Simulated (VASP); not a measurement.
A run of VASP 6.6.1 is set up as follows.

The input INCAR:

```
SYSTEM = TiO2
PREC = Accurate
ENCUT = 520
EDIFF = 1E-6
ISMEAR = 0
SIGMA = 0.03
LREAL = .FALSE.
LASPH = .TRUE.
NELM = 120
ALGO = Normal
ISIF = 2
LWAVE = .FALSE.
LCHARG = .FALSE.
LDIPOL = .TRUE.
IDIPOL = 3
DIPOL = 0.5 0.5 0.500
GGA = PE
NBANDS = 87
GGA_COMPAT = .FALSE.
NELMDL = -8
```

Contents of KPOINTS:

```
Automatic mesh
0
G
  4 4 1
  0 0 0
```

The input POSCAR:

```
TiO2
1.0
    4.6000000000      0.0000000000      0.0000000000
    0.0000000000      4.6000000000      0.0000000000
    0.0000000000      0.0000000000     21.3500000000
Ti O
6 12
Direct
    0.0000000000      0.0000000000      0.3402175965
    0.5000000000      0.5000000000      0.3732659984
    0.0000000000      0.0000000000      0.4795098471
    0.5000000000      0.5000000000      0.5204898804
    0.0000000000      0.0000000000      0.6267342204
    0.5000000000      0.5000000000      0.6597825333
    0.7161606705      0.7161606705      0.3185701206
    0.2838393295      0.2838393295      0.3185701206
    0.7944008739      0.2055991261      0.3951765312
    0.2055991261      0.7944008739      0.3951765312
    0.7021343635      0.7021343635      0.4621564370
    0.2978656365      0.2978656365      0.4621564370
    0.7978664212      0.2021335788      0.5378432152
    0.2021335788      0.7978664212      0.5378432152
    0.7055998006      0.7055998006      0.6048235352
    0.2944001994      0.2944001994      0.6048235352
    0.7838398090      0.2161601910      0.6814301228
    0.2161601910      0.7838398090      0.6814301228
```

Potentials or basis: VASP PAW PBE potentials, release 64 (Ti_sv, O).

Command:

```bash
$ cat potpaw_PBE.64/Ti_sv/POTCAR potpaw_PBE.64/O/POTCAR > POTCAR
$ mpirun -np 1 vasp_std > vasp.out
```

**Question.** What does it give for the band gap on the k mesh?

**Answer.** 2.54 eV.

**Question.** Predict the largest force.

**Answer.** 0.127 eV/Å.

Forces on the atoms (eV/Å):
```
Ti   0.000  0.000 -0.068
Ti   0.000  0.000  0.127
Ti   0.000  0.000 -0.033
Ti   0.000  0.000  0.033
Ti   0.000  0.000 -0.127
Ti   0.000  0.000  0.068
O    0.026  0.026 -0.086
O   -0.026 -0.026 -0.086
O    0.023 -0.023  0.015
O   -0.023  0.023  0.015
O    0.015  0.015 -0.055
O   -0.015 -0.015 -0.055
O   -0.015  0.015  0.055
O    0.015 -0.015  0.055
O   -0.023 -0.023 -0.015
O    0.023  0.023 -0.015
O   -0.026  0.026  0.086
O    0.026 -0.026  0.086
```

Cost: the PBE single point behind this (18 atoms in its input) needed 17 min (wall time) on one MPI rank of virtual AMD Turin. The host was shared with other jobs.
